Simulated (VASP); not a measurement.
# LiF (P4_2/ncm) in VASP: further runs

The runs below take LiF through relaxation of cell and atoms, single point, with PBE.

Program: VASP 6.6.1. These are calculated values, not measurements. Logs are shortened: lines on timing, memory, paths and dates and some standing lists are left out, and cuts for length are marked.

### Step 1. The cell of the first run

It takes space group P4_2/ncm (No. 138, tetragonal). Conventional cell: a = 5.688 Å, b = 5.688 Å, c = 4.967 Å, α = 90.00°, β = 90.00°, γ = 90.00°. Li (site symmetry m) has 4 F at 1.74 to 1.80 Å and 1 Li at 2.27 Å within 2.3 Å. F (site symmetry m) has 4 Li at 1.74 to 1.80 Å and 1 F at 2.27 Å within 2.3 Å.

The cell was generated, and may not be a known phase.

### Step 2. Relaxation of cell and atoms, PBE

Input file INCAR:

```
PREC = Accurate
ENCUT = 600
EDIFF = 1E-7
ISMEAR = 0
SIGMA = 0.1
LREAL = Auto
LASPH = True
NELM = 100
ALGO = Normal
ISIF = 3
LWAVE = False
LCHARG = False
GGA = PE
IBRION = 2
NSW = 90
EDIFFG = -0.04
```

Input file KPOINTS:

```
regular mesh
0
Gamma
  4 4 4
```

Input file POSCAR:

```
LiF
1.0
    5.6877795700      0.0000000000      0.0000000000
    0.0000000000      5.6877795700      0.0000000000
    0.0000000000      0.0000000000      4.9674308300
Li F
8 8
Direct
    0.6409692500      0.8590307500      0.9309069100
    0.6409692500      0.1409692500      0.4309069100
    0.3590307500      0.8590307500      0.4309069100
    0.3590307500      0.1409692500      0.9309069100
    0.1409692500      0.3590307500      0.5690930900
    0.8590307500      0.6409692500      0.5690930900
    0.1409692500      0.6409692500      0.0690930900
    0.8590307500      0.3590307500      0.0690930900
    0.6409692500      0.8590307500      0.5690930900
    0.3590307500      0.1409692500      0.5690930900
    0.6409692500      0.1409692500      0.0690930900
    0.3590307500      0.8590307500      0.0690930900
    0.1409692500      0.3590307500      0.9309069100
    0.1409692500      0.6409692500      0.4309069100
    0.8590307500      0.3590307500      0.4309069100
    0.8590307500      0.6409692500      0.9309069100
```

Potentials or basis: VASP PAW PBE potentials, release 64 (Li_sv, F).

Started as:

```
cat potpaw_PBE.64/Li_sv/POTCAR potpaw_PBE.64/F/POTCAR > POTCAR
mpirun -np 1 vasp_std > vasp.out
```

OUTCAR:

```text
PREC = Accurate
   ENCUT = 600
   EDIFF = 1E-7
   ISMEAR = 0
   LREAL = Auto
   LASPH = True
   NELM = 100
   ISIF = 3
   GGA = PE
   IBRION = 2
   NSW = 90
   EDIFFG = -0.04

 ion  position               nearest neighbor table
   1  0.641  0.859  0.931-  11 1.74  12 1.74  16 1.75   9 1.80   4 2.27   6 2.51
   2  0.641  0.141  0.431-   9 1.74  10 1.74  15 1.75  11 1.80   3 2.27   8 2.51
   3  0.359  0.859  0.431-   9 1.74  10 1.74  14 1.75  12 1.80   2 2.27   7 2.51
   4  0.359  0.141  0.931-  11 1.74  12 1.74  13 1.75  10 1.80   1 2.27   5 2.51
   5  0.141  0.359  0.569-  14 1.74  15 1.74  10 1.75  13 1.80   6 2.27   4 2.51
   6  0.859  0.641  0.569-  14 1.74  15 1.74   9 1.75  16 1.80   5 2.27   1 2.51
   7  0.141  0.641  0.069-  13 1.74  16 1.74  12 1.75  14 1.80   8 2.27   3 2.51
   8  0.859  0.359  0.069-  13 1.74  16 1.74  11 1.75  15 1.80   7 2.27   2 2.51
   9  0.641  0.859  0.569-   2 1.74   3 1.74   6 1.75   1 1.80
  10  0.359  0.141  0.569-   2 1.74   3 1.74   5 1.75   4 1.80
  11  0.641  0.141  0.069-   1 1.74   4 1.74   8 1.75   2 1.80
  12  0.359  0.859  0.069-   1 1.74   4 1.74   7 1.75   3 1.80
  13  0.141  0.359  0.931-   7 1.74   8 1.74   4 1.75   5 1.80
  14  0.141  0.641  0.431-   5 1.74   6 1.74   3 1.75   7 1.80
  15  0.859  0.359  0.431-   5 1.74   6 1.74   2 1.75   8 1.80
  16  0.859  0.641  0.931-   7 1.74   8 1.74   1 1.75   6 1.80

  LATTYP: Found a simple tetragonal cell.
 ALAT       =     5.6877795700
 C/A-ratio  =     0.8733515019

  Lattice vectors:

 A1 = (   5.6877795700,   0.0000000000,   0.0000000000)
 A2 = (   0.0000000000,   5.6877795700,   0.0000000000)
 A3 = (   0.0000000000,   0.0000000000,   4.9674308300)

Analysis of symmetry for initial positions (statically):
=====================================================================
 Subroutine PRICEL returns:
 Original cell was already a primitive cell.

 Routine SETGRP: Setting up the symmetry group for a
 simple tetragonal supercell.

 Subroutine GETGRP returns: Found 16 space group operations
 (whereof  4 operations were pure point group operations)
 out of a pool of 16 trial point group operations.

The static configuration has the point symmetry S_4 .
 The point group associated with its full space group is D_4h.

Analysis of symmetry for dynamics (positions and initial velocities):
=====================================================================
 Subroutine PRICEL returns:
 Original cell was already a primitive cell.

 Routine SETGRP: Setting up the symmetry group for a
 simple tetragonal supercell.

 Subroutine GETGRP returns: Found 16 space group operations
 (whereof  4 operations were pure point group operations)
 out of a pool of 16 trial point group operations.

The dynamic configuration has the point symmetry S_4 .
 The point group associated with its full space group is D_4h.

 Subroutine INISYM returns: Found 16 space group operations
[... 140 lines left out ...]
  Fermi-wavevector in a.u.,A,eV,Ry     =   1.297475  2.451872 22.904615  1.683442
  Thomas-Fermi vector in A             =   2.428865
   LORBIT       =      0    0 simple, 1 ext, 2 COOP (PROOUT), +10 PAW based schemes
   GGA     = PE    functional components
   LHFCALC =     F    Hartree Fock is set to
   AEXX    =    0.0000 exact exchange contribution
   IVDW    =     0    specifies the selected vdW correction
   LEPSILON=     F    determine dielectric tensor
   LRPA    =     F    only Hartree local field effects (RPA)
 conjugate gradient relaxation of ions
 non-spin polarized calculation
 Gauss-broadening in eV      SIGMA  =   0.10
  energy-cutoff  :      600.00
  volume of cell :      160.70
 maximum number of plane-waves:      5388
 NGX is ok and might be reduce to    48

--------------------------------------- Ionic step        1  -------------------------------------------

 number of electron      79.9999958 magnetization

 Free energy of the ion-electron system (eV)
  ---------------------------------------------------
  ext. energy  EPLUGINS =         0.00000000
  ---------------------------------------------------
  free energy    TOTEN  =       -73.99189934 eV

  energy without entropy =      -73.99189934  energy(sigma->0) =      -73.99189934

------------------------ aborting loop because EDIFF is reached ----------------------------------------

  FORCE on cell =-STRESS in cart. coord.  units (eV):
  Direction    XX          YY          ZZ          XY          YZ          ZX
  --------------------------------------------------------------------------------------
  -------------------------------------------------------------------------------------
  Total       18.9087762     18.9087762     10.6910078      0.0000000      0.0000000      0.0000000
  in kB      188.5196663    188.5196663    106.5888767      0.0000000      0.0000000      0.0000000
  external PRESSURE =     161.2094031 kB  Pullay stress =       0.0000000 kB
[... 131 lines left out ...]
  FREE ENERGIE OF THE ION-ELECTRON SYSTEM (eV)
  ---------------------------------------------------
  free  energy   TOTEN  =       -75.8647051577 eV

  energy  without entropy=      -75.8647051577  energy(sigma->0) =      -75.86470516

 E-fermi :  -2.0519     XC(G=0):  -8.3347

 val. band max:       -2.5006287959   @ k =   0.0000   0.0000   0.0000
 cond. band min:       4.4879879260   @ k =   0.0000   0.0000   0.0000
 fundamental gap:      6.9886167219
 Fermi energy:        -2.0518585600

 k-point     1 :       0.0000    0.0000    0.0000
  band No.  band energies     occupation
      1     -43.4025      2.00000
      2     -43.3665      2.00000
      3     -43.3590      2.00000
      4     -43.3590      2.00000
      5     -43.3462      2.00000
      6     -43.3313      2.00000
[... 925 lines left out ...]
     48       9.4651      0.00000
     49      11.4227      0.00000

[... ionic steps 4 to 29 ...]

--------------------------------------- Ionic step       30  -------------------------------------------

 number of electron      80.0000046 magnetization

------------------------ aborting loop because EDIFF is reached ----------------------------------------
[... 95 lines left out ...]
--------------------------------------- Ionic step       32  -------------------------------------------

 number of electron      80.0000063 magnetization

 Free energy of the ion-electron system (eV)
  ---------------------------------------------------
  ext. energy  EPLUGINS =         0.00000000
  ---------------------------------------------------
  free energy    TOTEN  =       -76.69547379 eV

  energy without entropy =      -76.69547379  energy(sigma->0) =      -76.69547379

 E-fermi :  -2.0170     XC(G=0):  -8.2512

 val. band max:       -2.5947206350   @ k =   0.0000   0.0000   0.0000
 cond. band min:       4.3481315400   @ k =   0.0000   0.0000   0.0000
 fundamental gap:      6.9428521750
 Fermi energy:        -2.0169562470

 k-point     1 :       0.0000    0.0000    0.0000
  band No.  band energies     occupation
      1     -43.5451      2.00000
      2     -43.5134      2.00000
      3     -43.5036      2.00000
      4     -43.5036      2.00000
      5     -43.4922      2.00000
      6     -43.4793      2.00000
[... 968 lines left out ...]
  FREE ENERGIE OF THE ION-ELECTRON SYSTEM (eV)
  ---------------------------------------------------
  free  energy   TOTEN  =       -76.6954737876 eV

  energy  without entropy=      -76.6954737876  energy(sigma->0) =      -76.69547379

 reached required accuracy - stopping structural energy minimisation
```

OSZICAR:

```text
N       E                     dE             d eps       ncg     rms          rms(c)
DAV:   1     0.880033217863E+03    0.88003E+03   -0.45035E+04  1804   0.198E+03
DAV:   2     0.870620093019E+01   -0.87133E+03   -0.82938E+03  2044   0.521E+02
DAV:   3    -0.703086058734E+02   -0.79015E+02   -0.78675E+02  2333   0.146E+02
[... 372 lines left out ...]
DAV:   4    -0.766954732649E+02    0.52417E-04   -0.10559E-04  2180   0.630E-02    0.120E-02
DAV:   5    -0.766954731545E+02    0.11038E-06   -0.17152E-05  2227   0.201E-02    0.528E-03
DAV:   6    -0.766954736130E+02   -0.45855E-06   -0.14310E-06  2411   0.556E-03    0.222E-03
DAV:   7    -0.766954738369E+02   -0.22387E-06   -0.26157E-07  1438   0.344E-03    0.740E-04
DAV:   8    -0.766954737876E+02    0.49320E-07   -0.50894E-08  1240   0.139E-03
  32 F= -.76695474E+02 E0= -.76695474E+02  d E =-.283866E-02
```

Wall time 29 min (1 thread of Intel Xeon 6975P-C (Granite Rapids), shared host); peak memory 0.35 GiB.

What came out:

```
Free energy                           : -76.6955 eV
Relaxed volume                        : 10.86 Å³/atom
Relaxed cell                          : a = 6.558 Å, b = 6.558 Å, c = 4.041 Å, α = 90.00°, β = 90.00°, γ = 90.00°
Space group after relaxing (to 0.1 Å) : I4/mcm (No. 140)
Energy gained by relaxing             : 169.0 meV/atom
Ionic steps                           : 32
Pressure after relaxing               : 0.0 GPa
Largest force after relaxing          : 0.032 eV/Å
Band gap on the k mesh                : 6.94 eV
```

Forces in eV/Å, atoms in the order of the input:
```
Li  -0.011  0.011  0.028
Li  -0.011 -0.011  0.028
Li   0.011  0.011  0.028
Li   0.011 -0.011  0.028
Li  -0.011  0.011 -0.028
Li   0.011 -0.011 -0.028
Li  -0.011 -0.011 -0.028
Li   0.011  0.011 -0.028
F    0.009 -0.009 -0.016
F   -0.009  0.009 -0.016
F    0.009  0.009 -0.016
F   -0.009 -0.009 -0.016
F    0.009 -0.009  0.016
F    0.009  0.009  0.016
F   -0.009 -0.009  0.016
F   -0.009  0.009  0.016
```

The path:
| step | energy change (eV) | largest force (eV/Å) | pressure (GPa) | volume (Å³) |
| --- | --- | --- | --- | --- |
| 1 | 0.0000 | 1.3937 | 16.12 | 160.70 |
| 2 | -1.8055 | 0.5381 | 3.99 | 185.33 |
| 3 | -1.8728 | 0.8059 | 0.63 | 197.95 |
| 4 | -1.8912 | 0.7366 | 1.44 | 194.44 |
| 5 | -2.0904 | 0.2883 | -0.55 | 200.84 |
| 6 | -2.1056 | 0.1764 | -1.18 | 203.35 |
| 7 | -2.1446 | 0.1649 | -0.73 | 200.66 |
| 8 | -2.1961 | 0.2325 | 0.51 | 193.93 |
| 9 | -2.2312 | 0.1694 | 0.42 | 193.23 |
| 10 | -2.2875 | 0.1728 | 0.21 | 191.08 |
| 11 | -2.2904 | 0.2232 | 0.17 | 190.46 |
| 12 | -2.3164 | 0.1597 | -0.10 | 190.01 |
| 13 | -2.3428 | 0.0932 | -0.68 | 188.85 |
| 14 | -2.3563 | 0.0967 | -0.22 | 186.63 |
| 15 | -2.3624 | 0.1172 | 0.46 | 183.52 |
| 16 | -2.3718 | 0.1114 | 0.55 | 182.68 |
| 17 | -2.3996 | 0.1091 | 0.86 | 180.15 |
| 18 | -2.4549 | 0.1291 | 1.55 | 175.04 |
| 19 | -2.5129 | 0.2558 | 3.84 | 164.55 |
| 20 | -2.5163 | 0.2550 | 3.87 | 164.39 |
| 21 | -2.5242 | 0.2501 | 3.97 | 163.91 |
| 22 | -2.5254 | 0.2424 | 4.25 | 162.92 |
| 23 | -2.5274 | 0.2437 | 4.12 | 163.33 |
| 24 | -2.5381 | 0.2353 | 3.97 | 163.64 |
| 25 | -2.5679 | 0.2131 | 3.54 | 164.59 |
| 26 | -2.6178 | 0.1755 | 2.71 | 166.49 |
| 27 | -2.6816 | 0.1008 | 1.17 | 170.35 |
| 28 | -2.6797 | 0.0582 | -1.47 | 178.23 |
| 29 | -2.7007 | 0.0483 | -0.21 | 174.26 |
| 30 | -2.7007 | 0.0505 | -0.14 | 174.03 |
| 31 | -2.7016 | 0.0461 | -0.11 | 173.97 |
| 32 | -2.7036 | 0.0323 | -0.04 | 173.77 |

Final structure:
```cif
data_structure
_symmetry_space_group_name_H-M 'P 1'
_symmetry_Int_Tables_number 1
_cell_length_a 6.5580
_cell_length_b 6.5580
_cell_length_c 4.0405
_cell_angle_alpha 90.000
_cell_angle_beta 90.000
_cell_angle_gamma 90.000
_cell_volume 173.77
loop_
_atom_site_label
_atom_site_type_symbol
_atom_site_fract_x
_atom_site_fract_y
_atom_site_fract_z
_atom_site_occupancy
Li1 Li 0.64668 0.85332 0.99707 1
Li2 Li 0.64668 0.14668 0.49707 1
Li3 Li 0.35332 0.85332 0.49707 1
Li4 Li 0.35332 0.14668 0.99707 1
Li5 Li 0.14668 0.35332 0.50293 1
Li6 Li 0.85332 0.64668 0.50293 1
Li7 Li 0.14668 0.64668 0.00293 1
Li8 Li 0.85332 0.35332 0.00293 1
F1 F 0.65023 0.84977 0.50042 1
F2 F 0.34977 0.15023 0.50042 1
F3 F 0.65023 0.15023 0.00042 1
F4 F 0.34977 0.84977 0.00042 1
F5 F 0.15023 0.34977 0.99958 1
F6 F 0.15023 0.65023 0.49958 1
F7 F 0.84977 0.34977 0.49958 1
F8 F 0.84977 0.65023 0.99958 1
```

Levels at points of the mesh, in eV from the valence-band top:
| k point | band 38 | band 39 | band 40 | band 41 | band 42 | band 43 |
| --- | --- | --- | --- | --- | --- | --- |
| (0.00, 0.00, 0.00) | -0.29 | -0.29 | 0.00 | 6.94 | 8.91 | 11.20 |
| (0.50, 0.00, 0.00) | -0.42 | -0.23 | -0.23 | 7.78 | 7.78 | 11.51 |
| (0.50, 0.50, 0.00) | -0.37 | -0.27 | -0.27 | 7.95 | 7.95 | 10.33 |
| (0.00, 0.00, 0.50) | -0.19 | -0.19 | -0.19 | 9.37 | 9.37 | 10.35 |
| (0.50, 0.00, 0.50) | -0.17 | -0.17 | -0.17 | 9.55 | 9.55 | 9.55 |
| (0.50, 0.50, 0.50) | -0.16 | -0.16 | -0.16 | 9.39 | 9.39 | 9.40 |

Caveat: the cutoff is under 1.25 times the usual one of these potentials, so pressure, stress and relaxed cells hold a basis-set (Pulay) error; a cell axis changed by over 15 % at a fixed basis, so the end point is rough.

[end of part 1 of 2]
